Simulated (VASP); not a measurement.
TiRh3, 4 atoms in the cell. The typed cell holds 4 atoms: a = 3.822 Å, b = 3.822 Å, c = 3.822 Å, α = 90.00°, β = 90.00°, γ = 90.00°. 

```yaml
Program: VASP 6.6.1
Task: single point
Functional: PBEsol
Potentials_or_basis: VASP PAW PBE potentials, release 64 (Ti_sv, Rh_pv)
Cutoff: 500 eV
k_mesh: 3 × 3 × 3
Occupations: fermi-dirac, width 0.1 eV
Spin: no spin polarisation
Dipole_correction: no
Further_INCAR_settings: ALGO = Normal; EDIFF = 1e-06; NBANDS = 36
```

Potentials or basis: VASP PAW PBE potentials, release 64 (Ti_sv, Rh_pv).

Launch:

```sh
$ cat potpaw_PBE.64/Ti_sv/POTCAR potpaw_PBE.64/Rh_pv/POTCAR > POTCAR
$ mpirun -np 1 vasp_std > vasp.out
```

Hardware: 1 thread of Intel Xeon 8259CL, with other jobs on the host.

Question: How long does it take, and how much memory?

Answer: Wall time 57 s on 1 thread of Intel Xeon 8259CL (shared host), peak memory 0.13 GiB. Counts: scf iterations 16, k points 14.
